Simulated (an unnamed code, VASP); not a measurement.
One calculation of Tl, two programs

```
CELL_PARAMETERS angstrom
6.16122 3.55719 1.62508
-6.16122 3.55719 1.62508
0.00000 -7.11438 1.62508
ATOMIC_POSITIONS crystal
Tl 0.25090 0.14830 0.91730
Tl 0.91730 0.25090 0.14830
Tl 0.14830 0.91730 0.25090
Tl 0.74910 0.85170 0.08270
Tl 0.08270 0.74910 0.85170
Tl 0.85170 0.08270 0.74910
```

Alike in both runs: task single point; functional PBE; k mesh 7 × 7 × 7; no spin polarisation.

|  | VASP | unnamed code |
| --- | --- | --- |
| version | VASP 6.6.1 | unnamed code |
| potentials or method | VASP PAW PBE potentials, release 64 (Tl_d) | PAW plane waves |
| plane-wave cutoff (eV) | 520 | 420 |
| occupations | fermi-dirac, width 0.1 eV | fermi-dirac |
| valence electrons in the cell | 78 | 78 |

```csv
,VASP,unnamed code,unnamed code less VASP
pressure (GPa),25.1,24.8,-0.22
"traceless stress, the component that is largest in VASP (GPa)",-12.87,-12.71,+0.157
rms of the force components (eV/Å),5.794,5.737,-0.0561
```

Atom by atom the forces differ by 0.056 eV/Å (rms over components). The unnamed code's warnings: structure snapped to symmetry.

Spin-orbit coupling is off throughout.
